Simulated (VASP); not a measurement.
# NbC (Fm-3m) in VASP: a series of runs

The runs below take NbC through elastic constants, with PBEsol.

All numbers are computed with VASP 6.6.1; they aren't measurements. Logs are shortened: lines on timing, memory, paths and dates and some standing lists are left out, and cuts for length are marked.

**1. The cell of the first run**

Symmetry: Fm-3m, No. 225, cubic system. Conventional cell: a = 4.450 Å, b = 4.450 Å, c = 4.450 Å, α = 90.00°, β = 90.00°, γ = 90.00°. Nb (site symmetry m-3m) has 6 C at 2.22 Å within 2.9 Å. C (site symmetry m-3m) has 6 Nb at 2.22 Å within 2.9 Å.

**2. Elastic constants, PBEsol**

Contents of INCAR:

```
SYSTEM = NbC
PREC = Accurate
ENCUT = 600
EDIFF = 1E-8
ISMEAR = -1
SIGMA = 0.05
LREAL = .False.
LASPH = .True.
NELM = 120
ALGO = Normal
ISIF = 3
LWAVE = .False.
LCHARG = .True.
GGA = PS
IBRION = 6
NFREE = 2
POTIM = 0.015
NSW = 1
GGA_COMPAT = .False.
```

Contents of KPOINTS:

```
Automatic mesh
0
Gamma
  18 18 18
  0 0 0
```

Contents of POSCAR:

```
NbC
1.0
    0.0000000000      2.2249742407      2.2249742407
    2.2249742407      0.0000000000      2.2249742407
    2.2249742407      2.2249742407      0.0000000000
Nb C
1 1
Direct
    0.0000000000      0.0000000000      0.0000000000
    0.5000000000      0.5000000000      0.5000000000
```

Potentials or basis: VASP PAW PBE potentials, release 64 (Nb_sv, C).

Launch:

```sh
> cat potpaw_PBE.64/Nb_sv/POTCAR potpaw_PBE.64/C/POTCAR > POTCAR
> mpirun -np 1 vasp_std > vasp.out
```

OUTCAR:

```text
SYSTEM = NbC
   PREC = Accurate
   ENCUT = 600
   EDIFF = 1E-8
   ISMEAR = -1
   LREAL = .False.
   LASPH = .True.
   NELM = 120
   ISIF = 3
   GGA = PS
   IBRION = 6
   NFREE = 2
   POTIM = 0.015
   NSW = 1

 ion  position               nearest neighbor table
   1  0.000  0.000  0.000-   2 2.22   2 2.22   2 2.22   2 2.22   2 2.22   2 2.22
   2  0.500  0.500  0.500-   1 2.22   1 2.22   1 2.22   1 2.22   1 2.22   1 2.22

  LATTYP: Found a face centered cubic cell.
 ALAT       =     4.4499484814

  Lattice vectors:

 A1 = (   0.0000000000,   2.2249742407,   2.2249742407)
 A2 = (   2.2249742407,   0.0000000000,   2.2249742407)
 A3 = (   2.2249742407,   2.2249742407,   0.0000000000)

Analysis of symmetry for initial positions (statically):
=====================================================================
 Subroutine PRICEL returns:
 Original cell was already a primitive cell.

 Routine SETGRP: Setting up the symmetry group for a
 face centered cubic supercell.

 Subroutine GETGRP returns: Found 48 space group operations
 (whereof 48 operations were pure point group operations)
 out of a pool of 48 trial point group operations.

The static configuration has the point symmetry O_h .

Analysis of symmetry for dynamics (positions and initial velocities):
=====================================================================
 Subroutine PRICEL returns:
 Original cell was already a primitive cell.

 Routine SETGRP: Setting up the symmetry group for a
 face centered cubic supercell.

 Subroutine GETGRP returns: Found 48 space group operations
 (whereof 48 operations were pure point group operations)
 out of a pool of 48 trial point group operations.

The dynamic configuration has the point symmetry O_h .

 Subroutine INISYM returns: Found 48 space group operations
 (whereof 48 operations are pure point group operations),
 and found     1 'primitive' translations

----------------------------------------------------------------------------------------

                                     Primitive cell

  volume of cell :      22.0295

  direct lattice vectors                    reciprocal lattice vectors
     0.000000000  2.224974241  2.224974241    -0.224721703  0.224721703  0.224721703
     2.224974241  0.000000000  2.224974241     0.224721703 -0.224721703  0.224721703
     2.224974241  2.224974241  0.000000000     0.224721703  0.224721703 -0.224721703

  length of vectors
     3.146588747  3.146588747  3.146588747     0.389229407  0.389229407  0.389229407

  position of ions in fractional coordinates (direct lattice)
     0.000000000  0.000000000  0.000000000
     0.500000000  0.500000000  0.500000000

  ion indices of the primitive-cell ions
   primitive index   ion index
                 1           1
                 2           2

----------------------------------------------------------------------------------------

 KPOINTS: Automatic mesh

Automatic generation of k-mesh.
 Grid dimensions read from file:
 generate k-points for:   18   18   18

 Generating k-lattice:

  Cartesian coordinates                     Fractional coordinates (reciprocal lattice)
    -0.012484539  0.012484539  0.012484539     0.055555556  0.000000000  0.000000000
     0.012484539 -0.012484539  0.012484539     0.000000000  0.055555556  0.000000000
[... 108 lines left out ...]

------------------------ aborting loop because EDIFF is reached ----------------------------------------

  FORCE on cell =-STRESS in cart. coord.  units (eV):
  Direction    XX          YY          ZZ          XY          YZ          ZX
  --------------------------------------------------------------------------------------
  -------------------------------------------------------------------------------------
  Total       -0.0660926     -0.0660926     -0.0660926     -0.0000000     -0.0000000      0.0000000
  in kB       -4.8068267     -4.8068267     -4.8068267     -0.0000000     -0.0000000      0.0000000
  external PRESSURE =      -4.8068267 kB  Pullay stress =       0.0000000 kB
[... 89 lines left out ...]
  FREE ENERGIE OF THE ION-ELECTRON SYSTEM (eV)
  ---------------------------------------------------
  free  energy   TOTEN  =       -21.8502788583 eV

  energy  without entropy=      -21.8438169059  energy(sigma->0) =      -21.84704788

[... ionic steps 4 to 14 ...]

--------------------------------------- Ionic step       15  -------------------------------------------

 number of electron      17.0000000 magnetization

------------------------ aborting loop because EDIFF is reached ----------------------------------------
[... 67 lines left out ...]
--------------------------------------- Ionic step       17  -------------------------------------------

 number of electron      17.0000001 magnetization

 Free energy of the ion-electron system (eV)
  ---------------------------------------------------
  ext. energy  EPLUGINS =         0.00000000
  ---------------------------------------------------
  free energy    TOTEN  =       -21.85931326 eV

  energy without entropy =      -21.85244788  energy(sigma->0) =      -21.85588057

 E-fermi :  12.6698     XC(G=0): -13.2942

 val. band max:       12.6627464015   @ k =   0.0556   0.0000   0.0000
 cond. band min:      12.7111573979   @ k =   0.4444   0.1667   0.0000
 fundamental gap:      0.0484109964
 Fermi energy:        12.6697784283

 k-point     1 :       0.0000    0.0000    0.0000
  band No.  band energies     occupation
      1     -42.9513      2.00000
      2     -18.6777      2.00000
      3     -18.6774      2.00000
      4     -18.6774      2.00000
      5      -0.8442      2.00000
      6      11.2940      2.00000
      7      11.2940      2.00000
      8      11.3032      2.00000
      9      12.4060      1.98983
     10      12.4490      1.97612
     11      12.4490      1.97612
     12      13.0203      0.00180
[... 331 lines left out ...]
 k-point    24 :      -0.2222    0.0556    0.0000
  band No.  band energies     occupation
      1     -42.8951      2.00000
      2     -19.1166      2.00000
      3     -18.7506      2.00000
      4     -18.7071      2.00000
      5       0.5675      2.00000
      6       7.9774      2.00000
      7       8.7019      2.00000
      8       9.0310      2.00000
      9      12.4974      1.93828
     10      13.1214      0.00024
     11      13.9925      0.00000
     12      17.1575      0.00000

 [... further k-points ...]
[... 5 lines left out ...]
  --------------------------------------------------------------------------------------
  -------------------------------------------------------------------------------------
  Total       -0.0533762     -0.0660110     -0.0660110     -0.0000000      0.0000000      0.0000000
  in kB       -3.8819817     -4.8008952     -4.8008952     -0.0000000      0.0000000      0.0000000
  external PRESSURE =      -4.4945907 kB  Pullay stress =       0.0000000 kB
[... 17 lines left out ...]
  FREE ENERGIE OF THE ION-ELECTRON SYSTEM (eV)
  ---------------------------------------------------
  free  energy   TOTEN  =       -21.8593132569 eV

  energy  without entropy=      -21.8524478837  energy(sigma->0) =      -21.85588057

 INTERNAL STRAIN TENSORS FROM STRAINED CELLS
 ============================================

 INTERNAL STRAIN TENSOR FOR ION    1 for displacements in x,y,z  (eV/Angst):
          X           Y           Z          XY          YZ          ZX
  --------------------------------------------------------------------------------
  x     0.00000     0.00000     0.00000     0.00000     0.00000     0.00000
  y     0.00000     0.00000    -0.00000     0.00000     0.00000    -0.00000
  z    -0.00000     0.00000     0.00000     0.00000     0.00000     0.00000

 INTERNAL STRAIN TENSORS FROM DISPLACED ATOMS
 ============================================

 INTERNAL STRAIN TENSOR FOR ION    1 for displacements in x,y,z  (eV/Angst):
          X           Y           Z          XY          YZ          ZX
  --------------------------------------------------------------------------------
  x     0.00000     0.00000     0.00000     0.00000     0.00000     0.00000
  y     0.00000     0.00000     0.00000     0.00000     0.00000     0.00000
  z     0.00000     0.00000     0.00000     0.00000     0.00000     0.00000

 INTERNAL STRAIN TENSOR FOR ION    2 for displacements in x,y,z  (eV/Angst):
          X           Y           Z          XY          YZ          ZX
  --------------------------------------------------------------------------------
  x     0.00000     0.00000     0.00000     0.00000     0.00000     0.00000
  y     0.00000     0.00000     0.00000     0.00000     0.00000     0.00000
  z     0.00000     0.00000     0.00000     0.00000     0.00000     0.00000

 Eigenvectors and eigenvalues of the dynamical matrix
 ----------------------------------------------------

   1 f  =   16.214414 THz   101.878168 2PiTHz  540.854637 cm-1    67.057398 meV
             X         Y         Z           dx          dy          dz
      0.000000  0.000000  0.000000     0.000000    0.338416    0.000000
      2.224974  2.224974  2.224974     0.000000   -0.940997    0.000000
[... 21 lines left out ...]
   6 f/i=    0.001235 THz     0.007762 2PiTHz    0.041205 cm-1     0.005109 meV
             X         Y         Z           dx          dy          dz
      0.000000  0.000000  0.000000     0.000000    0.000000    0.940997
      2.224974  2.224974  2.224974     0.000000    0.000000    0.338416

--------------------------------------------------------------------------------------------------------

 ELASTIC MODULI CONTR FROM IONIC RELAXATION (kBar)
 Direction    XX          YY          ZZ          XY          YZ          ZX
 --------------------------------------------------------------------------------
 XX           0.0000      0.0000      0.0000      0.0000      0.0000      0.0000
 YY           0.0000      0.0000      0.0000      0.0000      0.0000      0.0000
 ZZ           0.0000      0.0000      0.0000      0.0000      0.0000      0.0000
 XY           0.0000      0.0000      0.0000      0.0000      0.0000      0.0000
 YZ           0.0000      0.0000      0.0000      0.0000      0.0000      0.0000
 ZX           0.0000      0.0000      0.0000      0.0000      0.0000      0.0000
 --------------------------------------------------------------------------------

 TOTAL ELASTIC MODULI (kBar)
 Direction    XX          YY          ZZ          XY          YZ          ZX
 --------------------------------------------------------------------------------
 XX        6968.1619   1298.3051   1298.3051     -0.0000      0.0000     -0.0000
 YY        1298.3051   6968.1619   1298.3051     -0.0000      0.0000      0.0000
 ZZ        1298.3051   1298.3051   6968.1619      0.0000     -0.0000     -0.0000
 XY          -0.0000     -0.0000      0.0000   1692.6257     -0.0000      0.0000
 YZ           0.0000      0.0000     -0.0000     -0.0000   1692.6257      0.0000
 ZX          -0.0000      0.0000     -0.0000      0.0000      0.0000   1692.6257
 --------------------------------------------------------------------------------
```

It took 34 min on 1 thread of Intel Xeon 6975P-C (Granite Rapids), shared host; peak memory 0.96 GiB.

What came out:

- Elastic constants C11, C12, C44: 696, 129, 169 GPa
- Voigt bulk modulus: 318 GPa
- Highest phonon frequency at Γ: 541 cm⁻¹

Phonon frequencies in cm⁻¹ (negative: imaginary):
| q point | frequencies |
| --- | --- |
| (0.000, 0.000, 0.000) | 0 0 0 541 541 541 |

Elastic tensor in Voigt notation (GPa, in the Cartesian axes of the cell as first typed):
```
696 129 129   0   0   0
129 696 129   0   0   0
129 129 696   0   0   0
  0   0   0 169   0   0
  0   0   0   0 169   0
  0   0   0   0   0 169
```

Clamped-ion elastic tensor (GPa):
```
696 129 129   0   0   0
129 696 129   0   0   0
129 129 696   0   0   0
  0   0   0 169   0   0
  0   0   0   0 169   0
  0   0   0   0   0 169
```

Note on the elastic constants: the cell is under a tension of 0.48 GPa (a pressure of −0.48 GPa), the mean of the first three numbers on the first "in kB" line of OUTCAR. By the convention of its IBRION = 6 tables, VASP leaves the pressure out of the nine constants of the upper-left block (C11, C12, …, C33). The slopes of stress against strain, which give the moduli and decide stability, include it. So 0.48 GPa was taken from those nine, and the others, such as C44, are unchanged. That makes C11 696 GPa in place of 697, and the Voigt bulk modulus 318 GPa in place of 319. The table in the OUTCAR excerpt is as VASP printed it.

Caveat: the PAW data sets were made with another functional, which shifts forces and pressure a little.

**3. Elastic constants, PBEsol**

This run uses another cell than the first one, of 10.88 Å³/atom.

Contents of INCAR:

```
PREC = Accurate
ENCUT = 600
EDIFF = 1E-8
ISMEAR = -1
SIGMA = 0.05
LREAL = F
LASPH = T
NELM = 120
ALGO = Normal
ISIF = 3
LWAVE = F
LCHARG = F
GGA = PS
IBRION = 6
NFREE = 2
POTIM = 0.015
NSW = 1
GGA_COMPAT = F
```

Contents of KPOINTS:

```
Automatic mesh
0
Gamma
  18 18 18
```

Contents of POSCAR:

```
NbC
1.0
    0.0000000000      2.2159579424      2.2159579424
    2.2159579424      0.0000000000      2.2159579424
    2.2159579424      2.2159579424      0.0000000000
Nb C
1 1
Direct
    0.0000000000      0.0000000000      0.0000000000
    0.5000000000      0.5000000000      0.5000000000
```

Potentials or basis: VASP PAW PBE potentials, release 64 (Nb_sv, C).

Launch:

```sh
> cat potpaw_PBE.64/Nb_sv/POTCAR potpaw_PBE.64/C/POTCAR > POTCAR
> mpirun -np 1 vasp_std > vasp.out
```

OUTCAR:

```text
PREC = Accurate
   ENCUT = 600
   EDIFF = 1E-8
   ISMEAR = -1
   LREAL = F
   LASPH = T
   NELM = 120
   ISIF = 3
   GGA = PS
   IBRION = 6
   NFREE = 2
   POTIM = 0.015
   NSW = 1

 ion  position               nearest neighbor table
   1  0.000  0.000  0.000-   2 2.22   2 2.22   2 2.22   2 2.22   2 2.22   2 2.22
   2  0.500  0.500  0.500-   1 2.22   1 2.22   1 2.22   1 2.22   1 2.22   1 2.22

[... 808 lines left out ...]
             X         Y         Z           dx          dy          dz
      0.000000  0.000000  0.000000     0.000000   -0.338374    0.000000
      2.215958  2.215958  2.215958    -0.000000    0.941012    0.000000
[... 21 lines left out ...]
   6 f/i=    0.000530 THz     0.003329 2PiTHz    0.017674 cm-1     0.002191 meV
             X         Y         Z           dx          dy          dz
      0.000000  0.000000  0.000000     0.940602   -0.027062    0.006197
      2.215958  2.215958  2.215958     0.338227   -0.009731    0.002228

--------------------------------------------------------------------------------------------------------

 ELASTIC MODULI CONTR FROM IONIC RELAXATION (kBar)
 Direction    XX          YY          ZZ          XY          YZ          ZX
 --------------------------------------------------------------------------------
 XX           0.0000      0.0000      0.0000      0.0000      0.0000      0.0000
 YY           0.0000      0.0000      0.0000      0.0000      0.0000      0.0000
 ZZ           0.0000      0.0000      0.0000      0.0000      0.0000      0.0000
 XY           0.0000      0.0000      0.0000      0.0000      0.0000      0.0000
 YZ           0.0000      0.0000      0.0000      0.0000      0.0000      0.0000
 ZX           0.0000      0.0000      0.0000      0.0000      0.0000      0.0000
 --------------------------------------------------------------------------------

 TOTAL ELASTIC MODULI (kBar)
 Direction    XX          YY          ZZ          XY          YZ          ZX
 --------------------------------------------------------------------------------
 XX        7307.2614   1319.3638   1319.3638      0.0000      0.0000     -0.0000
 YY        1319.3638   7307.2614   1319.3638      0.0000     -0.0000      0.0000
 ZZ        1319.3638   1319.3638   7307.2614      0.0000     -0.0000      0.0000
 XY           0.0000      0.0000      0.0000   1719.0724      0.0000      0.0000
 YZ           0.0000     -0.0000     -0.0000      0.0000   1719.0724      0.0000
 ZX          -0.0000      0.0000      0.0000      0.0000      0.0000   1719.0724
 --------------------------------------------------------------------------------
```

It took 63 min on 1 thread of AMD EPYC 7R13 (Zen 3), shared host; peak memory 0.89 GiB.

What came out:

* Elastic constants C11, C12, C44: 734, 135, 172 GPa
* Voigt bulk modulus: 335 GPa
* Highest phonon frequency at Γ: 554 cm⁻¹

Phonon frequencies in cm⁻¹ (negative: imaginary):
```tsv
q point	frequencies
(0.000, 0.000, 0.000)	0 0 0 554 554 554
```

Elastic tensor in Voigt notation (GPa, in the Cartesian axes of the cell as first typed):
```
734 135 135   0   0   0
135 734 135   0   0   0
135 135 734   0   0   0
  0   0   0 172   0   0
  0   0   0   0 172   0
  0   0   0   0   0 172
```

Clamped-ion elastic tensor (GPa):
```
734 135 135   0   0   0
135 734 135   0   0   0
135 135 734   0   0   0
  0   0   0 172   0   0
  0   0   0   0 172   0
  0   0   0   0   0 172
```

Note on the elastic constants: here the cell is under a pressure of 3.5 GPa, so 3.5 GPa was added to the nine constants of the upper-left block (C11, C12, …, C33). That makes C11 734 GPa in place of 731, and the Voigt bulk modulus 335 GPa in place of 332. The table in the OUTCAR excerpt is as VASP printed it.

Caveat: the cell is under stress, which shifts elastic constants; the PAW data sets were made with another functional, which shifts forces and pressure a little.
